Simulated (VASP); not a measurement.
The system is In2O3.

```
In O
1.0
    -2.84145    4.92333   -0.08481
    -5.50554    0.10240   -0.09121
    -2.70189    1.63532    4.83271
In O
4 6
Direct
  0.15971 0.13160 0.55849
  0.34629 0.35664 0.94353
  0.85881 0.86002 0.43216
  0.64525 0.62754 0.09717
  0.24123 0.96000 0.23827
  0.52823 0.26251 0.24429
  0.96784 0.54182 0.24198
  0.76041 0.04723 0.74999
  0.44519 0.75797 0.73978
  0.04704 0.45466 0.75432
```

```yaml
Program: VASP 6.6.1
Task: relaxation of cell and atoms
Functional: PBE
Potentials_or_basis: VASP PAW PBE potentials, release 64 (In_d, O)
Cutoff: 600 eV
k_mesh: 4 × 4 × 4
Occupations: gaussian, width 0.1 eV
Spin: no spin polarisation
```

At the start: pressure 3.2 GPa; volume 13.11 Å³/atom.

Question: Where does the relaxation end?

Answer: Over 14 steps the energy falls by 50.7 meV/atom and the volume is 13.27 Å³/atom (+1.2 %); space group P1 (No. 1, to 0.1 Å) before, R-3c (No. 167, to 0.1 Å).

The path:
```
step  energy change (eV)  largest force (eV/Å)  pressure (GPa)  volume (Å³)
   1              0.0000                2.2036            3.23       131.12
   2             -0.3771                0.4156           -3.79       136.18
   3             -0.3840                0.5234           -3.10       135.52
   4             -0.4574                0.3681            1.49       131.43
   5             -0.4584                0.3342            0.98       131.85
   6             -0.4865                0.2700            0.35       132.33
   7             -0.4923                0.3217           -0.04       132.68
   8             -0.5033                0.1042           -0.20       132.82
   9             -0.5039                0.1030           -0.25       132.87
  10             -0.5062                0.0556            0.26       132.43
  11             -0.5062                0.0551            0.26       132.42
  12             -0.5069                0.0377           -0.11       132.76
  13             -0.5069                0.0374           -0.12       132.75
  14             -0.5073                0.0205           -0.04       132.68
```

Final structure:
```xyz
10
Lattice="-2.7897 4.8308 -0.0025 -5.5807 -0.0006 -0.0007 -2.7893 1.6079 4.9202" Properties=species:S:1:pos:R:3 pbc="T T T"
In   -2.7898    1.6086    2.8110
In   -5.5792    3.2192    4.5676
In   -8.3693    4.8291    2.1059
In   -5.5809    3.2194    0.3489
O    -6.7166    1.6073    1.2268
O    -3.6201    3.0412    1.2313
O    -6.4063    5.0086    1.2269
O    -4.4435    4.8320    3.6910
O    -7.5403    3.3961    3.6861
O    -4.7522    1.4288    3.6896
```

Run time: the PBE cell relaxation behind this (10 atoms in its input) took 1.8 h (wall time) on one MPI rank of AMD EPYC 9755. Launch command: `mpirun -np 1 vasp_std > vasp.out`. The host was shared, so the time is rough.
